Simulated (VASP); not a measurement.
A run of VASP 6.6.1:

INCAR

```
SYSTEM = SiO2
PREC = Accurate
ENCUT = 600
EDIFF = 1E-6
ISMEAR = 0
SIGMA = 0.05
LREAL = .FALSE.
LASPH = .TRUE.
NELM = 120
ALGO = Normal
ISIF = 2
LWAVE = .FALSE.
LCHARG = .FALSE.
GGA = PE
NBANDS = 34
GGA_COMPAT = .FALSE.
```

The input KPOINTS:

```
regular mesh
0
G
  6 6 4
  0 0 0
```

The input POSCAR:

```
SiO2
1.0
    5.0216032327      0.0000000000      0.0000000000
   -2.5108016163      4.3488359672      0.0000000000
    0.0000000000      0.0000000000      5.5097042161
Si O
3 6
Direct
    0.4725873379     -0.0092310263      0.3360743953
   -0.0059826603      0.4797550278      0.6610155309
    0.5317460158      0.5284976498      0.0029100738
    0.4149095370      0.2335378108      0.1838866564
    0.7113056690      0.1528415554      0.5619741598
    0.8577327370      0.6128630749      0.8702948954
    0.2670453864      0.4386870115      0.7906498815
    0.1418080397      0.7268188423      0.4401459220
    0.6100938604      0.8369691202      0.1530484849
```

Potentials or basis: VASP PAW PBE potentials, release 64 (Si, O).

The run is started by

```sh
$ cat potpaw_PBE.64/Si/POTCAR potpaw_PBE.64/O/POTCAR > POTCAR
$ mpirun -np 1 vasp_std > vasp.out
```

Hardware: 1 thread of Oxide Virtual Turin-like Processor, with other jobs on the host.

**Question.** Estimate the wall time of this run.

**Answer.** It took 5.3 min on 1 thread of Oxide Virtual Turin-like Processor, with other jobs on the host, peak memory 0.4 GiB. Counts: scf iterations 15, k points 76.
